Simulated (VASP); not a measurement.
# Pd (Pm-3m) in VASP: a series of runs

Runs on Pd. Level: PBE. Tasks: single point.

Program: VASP 6.6.1. These are calculated values, not measurements. Logs are shortened: lines on timing, memory, paths and dates and some standing lists are left out, and cuts for length are marked.

### Step 1. The cell of the first run

The structure is cubic, space group Pm-3m (No. 221). The conventional cell has a = 2.595 Å, b = 2.595 Å, c = 2.595 Å, α = 90.00°, β = 90.00°, γ = 90.00°. Within 3.4 Å of Pd (site symmetry m-3m) lie 6 Pd at 2.60 Å.

### Step 2. Single point, PBE (volume scaled by 0.98)

The input, INCAR:

```
SYSTEM = Pd
PREC = Accurate
ENCUT = 520
EDIFF = 1E-6
ISMEAR = -1
SIGMA = 0.03
LREAL = .False.
LASPH = .True.
NELM = 60
ALGO = Normal
ISIF = 2
LWAVE = .False.
LCHARG = .False.
GGA = PE
NBANDS = 11
```

The input, KPOINTS:

```
regular mesh
0
Gamma
  13 13 13
  0 0 0
```

The input, POSCAR:

```
Pd
1.0
    2.5953841698      0.0000000000      0.0000000000
    0.0000000000      2.5953841698      0.0000000000
    0.0000000000      0.0000000000      2.5953841698
Pd
1
Direct
    0.0000000000      0.0000000000      0.0000000000
```

Potentials or basis: VASP PAW PBE potentials, release 64 (Pd).

Run with:

```console
> cat potpaw_PBE.64/Pd/POTCAR > POTCAR
> mpirun -np 1 vasp_std > vasp.out
```

OUTCAR:

```text
SYSTEM = Pd
   PREC = Accurate
   ENCUT = 520
   EDIFF = 1E-6
   ISMEAR = -1
   LREAL = .False.
   LASPH = .True.
   NELM = 60
   ISIF = 2
   GGA = PE

 ion  position               nearest neighbor table
   1  0.000  0.000  0.000-

  LATTYP: Found a simple cubic cell.
 ALAT       =     2.5953841698

  Lattice vectors:

 A1 = (   2.5953841698,   0.0000000000,   0.0000000000)
 A2 = (   0.0000000000,   2.5953841698,   0.0000000000)
 A3 = (   0.0000000000,   0.0000000000,   2.5953841698)

Analysis of symmetry for initial positions (statically):
=====================================================================
 Subroutine PRICEL returns:
 Original cell was already a primitive cell.

 Routine SETGRP: Setting up the symmetry group for a
 simple cubic supercell.

 Subroutine GETGRP returns: Found 48 space group operations
 (whereof 48 operations were pure point group operations)
 out of a pool of 48 trial point group operations.

The static configuration has the point symmetry O_h .

Analysis of symmetry for dynamics (positions and initial velocities):
=====================================================================
 Subroutine PRICEL returns:
 Original cell was already a primitive cell.

 Routine SETGRP: Setting up the symmetry group for a
 simple cubic supercell.

 Subroutine GETGRP returns: Found 48 space group operations
 (whereof 48 operations were pure point group operations)
 out of a pool of 48 trial point group operations.

The dynamic configuration has the point symmetry O_h .

 Subroutine INISYM returns: Found 48 space group operations
 (whereof 48 operations are pure point group operations),
 and found     1 'primitive' translations

----------------------------------------------------------------------------------------

                                     Primitive cell

  volume of cell :      17.4826

  direct lattice vectors                    reciprocal lattice vectors
     2.595384170  0.000000000  0.000000000     0.385299414  0.000000000  0.000000000
     0.000000000  2.595384170  0.000000000     0.000000000  0.385299414  0.000000000
     0.000000000  0.000000000  2.595384170     0.000000000  0.000000000  0.385299414

  length of vectors
[... 81 lines left out ...]
   LREAL  =      F    real-space projection
   EDIFFG = 0.1E-04   stopping-criterion for IOM
   NSW    =      0    number of steps for IOM
   IBRION =     -1    ionic relax: 0-MD 1-quasi-New 2-CG
   NFREE  =      0    steps in history (QN), initial steepest desc. (CG)
   ISIF   =      2    stress and relaxation
   ISYM   =      2    0-nonsym 1-usesym 2-fastsym
   POTIM  = 0.5000    time-step for ionic-motion
   TEBEG  =    0.0;   TEEND  =   0.0 temperature during run
   PSTRESS=    0.0 pullay stress
   NELECT =      10.0000    total number of electrons
   NUPDOWN=      -1.0000    fix difference up-down
   EMIN   =  10.00;   EMAX   =-10.00  energy-range for DOS
   EFERMI =   0.00;   METHOD = LEGACY
   ISMEAR =    -1;   SIGMA  =   0.03  broadening in eV -4-tet -1-fermi 0-gaus
   EFERMI_NEDOS =   21; number of points for ismear=-14 and -15
   IALGO  =     38    algorithm
   IMIX   =      4    mixing-type and parameters
     AMIX     =   0.40;   BMIX     =  1.00
     AMIX_MAG =   1.60;   BMIX_MAG =  1.00
  volume/ion in A,a.u.               =      17.48       117.98
  Fermi-wavevector in a.u.,A,eV,Ry     =   1.358959  2.568061 25.126844  1.846771
  Thomas-Fermi vector in A             =   2.485748
   LORBIT       =      0    0 simple, 1 ext, 2 COOP (PROOUT), +10 PAW based schemes
   GGA     = PE    functional components
   LHFCALC =     F    Hartree Fock is set to
   AEXX    =    0.0000 exact exchange contribution
   IVDW    =     0    specifies the selected vdW correction
   LEPSILON=     F    determine dielectric tensor
   LRPA    =     F    only Hartree local field effects (RPA)
 non-spin polarized calculation
  energy-cutoff  :      520.00
  volume of cell :       17.48
 maximum number of plane-waves:       480
 NGX is ok and might be reduce to    20
   NGX =  9   NGY =  9   NGZ =  9

 number of electron      10.0000006 magnetization

 Free energy of the ion-electron system (eV)
  ---------------------------------------------------
  ext. energy  EPLUGINS =         0.00000000
  ---------------------------------------------------
  free energy    TOTEN  =        -4.71528714 eV

  energy without entropy =       -4.71091496  energy(sigma->0) =       -4.71310105

 E-fermi :   7.4400     XC(G=0): -12.0202

 val. band max:        7.4341743334   @ k =   0.3846   0.0769   0.0769
 cond. band min:       7.4461146809   @ k =   0.0000   0.0000   0.0000
 fundamental gap:      0.0119403475
 Fermi energy:         7.4400479326

 k-point     1 :       0.0000    0.0000    0.0000
  band No.  band energies     occupation
      1       1.3931      2.00000
      2       2.8429      2.00000
      3       2.8429      2.00000
      4       7.4461      0.89923
      5       7.4461      0.89923
      6       7.4461      0.89923
      7      24.0260      0.00000
      8      24.0260      0.00000
      9      24.0260      0.00000
     10      30.4319      0.00000
     11      30.4585      0.00000
[... 309 lines left out ...]
 k-point    24 :       0.3846    0.3077    0.0000
  band No.  band energies     occupation
      1       3.4660      2.00000
      2       3.7144      2.00000
      3       6.2320      2.00000
      4       6.2664      2.00000
      5       6.5618      2.00000
      6       9.1212      0.00000
      7      15.1537      0.00000
      8      20.3149      0.00000
      9      24.7587      0.00000
     10      29.7099      0.00000
     11      31.9623      0.00000

 [... further k-points ...]

------------------------ aborting loop because EDIFF is reached ----------------------------------------

  FORCE on cell =-STRESS in cart. coord.  units (eV):
  Direction    XX          YY          ZZ          XY          YZ          ZX
  --------------------------------------------------------------------------------------
  -------------------------------------------------------------------------------------
  Total        0.2419956      0.2419956      0.2419956     -0.0000000      0.0000000      0.0000000
  in kB       22.1775238     22.1775238     22.1775238     -0.0000000      0.0000000      0.0000000
  external PRESSURE =      22.1775238 kB  Pullay stress =       0.0000000 kB

 VOLUME and BASIS-vectors are now :
 -----------------------------------------------------------------------------
  energy-cutoff  :      520.00
  volume of cell :       17.48
      direct lattice vectors                 reciprocal lattice vectors
     2.595384170  0.000000000  0.000000000     0.385299414  0.000000000  0.000000000
     0.000000000  2.595384170  0.000000000     0.000000000  0.385299414  0.000000000
     0.000000000  0.000000000  2.595384170     0.000000000  0.000000000  0.385299414

 POSITION                                       TOTAL-FORCE (eV/Angst)
 -----------------------------------------------------------------------------------
      0.00000      0.00000      0.00000         0.000000      0.000000      0.000000
 -----------------------------------------------------------------------------------
    total drift:                               -0.000000      0.000000      0.000000

  FREE ENERGIE OF THE ION-ELECTRON SYSTEM (eV)
  ---------------------------------------------------
  free  energy   TOTEN  =        -4.7152871386 eV

  energy  without entropy=       -4.7109149595  energy(sigma->0) =       -4.71310105
```

Run time: 15 s. Hardware: 1 thread of Intel Xeon 8259CL, shared host; peak memory 0.13 GiB.

What came out:

- Free energy: -4.7153 eV
- Pressure: 2.2 GPa
- Band gap on the k mesh: zero (band 5 reaches 8.55 eV, above the bottom of band 6 at 6.83 eV)

Caveat: the cell differs from its parent crystal (volume scaled by 0.98).

### Step 3. Single point, PBE

This run uses another cell than the first one, of 17.84 Å³/atom, 1.020 times its volume.

The input, INCAR:

```
  PREC = Accurate
  ENCUT = 520
  EDIFF = 1E-6
  ISMEAR = -1
  SIGMA = 0.03
  LREAL = False
  LASPH = True
  NELM = 60
  ALGO = Normal
  ISIF = 2
  LWAVE = False
  LCHARG = True
  GGA = PE
  LELF = True
  LVHAR = True
  NBANDS = 11
```

The input, KPOINTS:

```
Automatic mesh
0
Gamma
  13 13 13
```

The input, POSCAR:

```
Pd
1.0
    2.6129210813      0.0000000000      0.0000000000
    0.0000000000      2.6129210813      0.0000000000
    0.0000000000      0.0000000000      2.6129210813
Pd
1
Direct
    0.0000000000      0.0000000000      0.0000000000
```

Potentials or basis: VASP PAW PBE potentials, release 64 (Pd).

Run with:

```console
> cat potpaw_PBE.64/Pd/POTCAR > POTCAR
> mpirun -np 1 vasp_std > vasp.out
```

Wall time 16 s (1 thread of Intel Xeon 8259CL, shared host); peak memory 0.13 GiB.

Results (log left out):

| Quantity | Value |
| --- | --- |
| Free energy | -4.7175 eV |
| Pressure | -0.3 GPa |
| Band gap on the k mesh | zero (band 5 reaches 8.22 eV, above the bottom of band 6 at 6.56 eV) |

Levels at points of the mesh, in eV from the Fermi level:
```tsv
k point	band 3	band 4	band 5	band 6	band 7	band 8
(0.00, 0.00, 0.00)	-4.46	0.00	0.00	0.00	16.44	16.44
```

### Step 4. Single point, PBE (volume scaled by 1.02)

The input, INCAR:

```
PREC = Accurate
ENCUT = 520
EDIFF = 1E-6
ISMEAR = -1
SIGMA = 0.03
LREAL = F
LASPH = T
NELM = 60
ALGO = Normal
ISIF = 2
LWAVE = F
LCHARG = F
GGA = PE
NBANDS = 11
```

KPOINTS is that of step 3.

The input, POSCAR:

```
Pd
1.0
    2.6302256987      0.0000000000      0.0000000000
    0.0000000000      2.6302256987      0.0000000000
    0.0000000000      0.0000000000      2.6302256987
Pd
1
Direct
    0.0000000000      0.0000000000      0.0000000000
```

Potentials or basis: VASP PAW PBE potentials, release 64 (Pd).

Run with:

```console
> cat potpaw_PBE.64/Pd/POTCAR > POTCAR
> mpirun -np 1 vasp_std > vasp.out
```

OUTCAR:

```text
PREC = Accurate
   ENCUT = 520
   EDIFF = 1E-6
   ISMEAR = -1
   LREAL = F
   LASPH = T
   NELM = 60
   ISIF = 2
   GGA = PE

 ion  position               nearest neighbor table
   1  0.000  0.000  0.000-

  LATTYP: Found a simple cubic cell.
 ALAT       =     2.6302256987

  Lattice vectors:

 A1 = (   2.6302256987,   0.0000000000,   0.0000000000)
 A2 = (   0.0000000000,   2.6302256987,   0.0000000000)
 A3 = (   0.0000000000,   0.0000000000,   2.6302256987)

[... 512 lines left out ...]
     10      28.8031      0.00000
     11      30.9182      0.00000

 [... further k-points ...]

------------------------ aborting loop because EDIFF is reached ----------------------------------------

  FORCE on cell =-STRESS in cart. coord.  units (eV):
  Direction    XX          YY          ZZ          XY          YZ          ZX
  --------------------------------------------------------------------------------------
  -------------------------------------------------------------------------------------
  Total       -0.2938092     -0.2938092     -0.2938092      0.0000000     -0.0000000     -0.0000000
  in kB      -25.8700283    -25.8700283    -25.8700283      0.0000000     -0.0000000     -0.0000000
  external PRESSURE =     -25.8700283 kB  Pullay stress =       0.0000000 kB

 VOLUME and BASIS-vectors are now :
 -----------------------------------------------------------------------------
  energy-cutoff  :      520.00
  volume of cell :       18.20
      direct lattice vectors                 reciprocal lattice vectors
     2.630225699  0.000000000  0.000000000     0.380195510  0.000000000  0.000000000
     0.000000000  2.630225699  0.000000000     0.000000000  0.380195510  0.000000000
     0.000000000  0.000000000  2.630225699     0.000000000  0.000000000  0.380195510

 POSITION                                       TOTAL-FORCE (eV/Angst)
 -----------------------------------------------------------------------------------
      0.00000      0.00000      0.00000         0.000000      0.000000      0.000000
 -----------------------------------------------------------------------------------
    total drift:                                0.000000      0.000000      0.000000

  FREE ENERGIE OF THE ION-ELECTRON SYSTEM (eV)
  ---------------------------------------------------
  free  energy   TOTEN  =        -4.7143012735 eV

  energy  without entropy=       -4.7096337880  energy(sigma->0) =       -4.71196753
```

Wall time 18 s (1 thread of Intel Xeon 8259CL, shared host); peak memory 0.13 GiB.

Results:

| Property | Result |
| --- | --- |
| Free energy | -4.7143 eV |
| Pressure | -2.6 GPa |
| Band gap on the k mesh | zero (band 5 reaches 7.91 eV, above the bottom of band 6 at 6.30 eV) |

Caveat: the cell differs from its parent crystal (volume scaled by 1.02).

### Step 5. The runs side by side

```csv
cell,gap on the mesh (eV),pressure (GPa)
"a = 2.595 Å, 1 atom",none,2.2
"a = 2.613 Å, 1 atom",none,-0.3
"a = 2.630 Å, 1 atom",none,-2.6
```

Alike in all rows: task single point; level PBE; potentials or basis VASP PAW PBE potentials, release 64 (Pd); no spin polarisation; k mesh 13 × 13 × 13; cutoff (eV) 520; smearing fermi-dirac 0.03 eV.

Absolute energies hang on the potentials; compare differences alone.
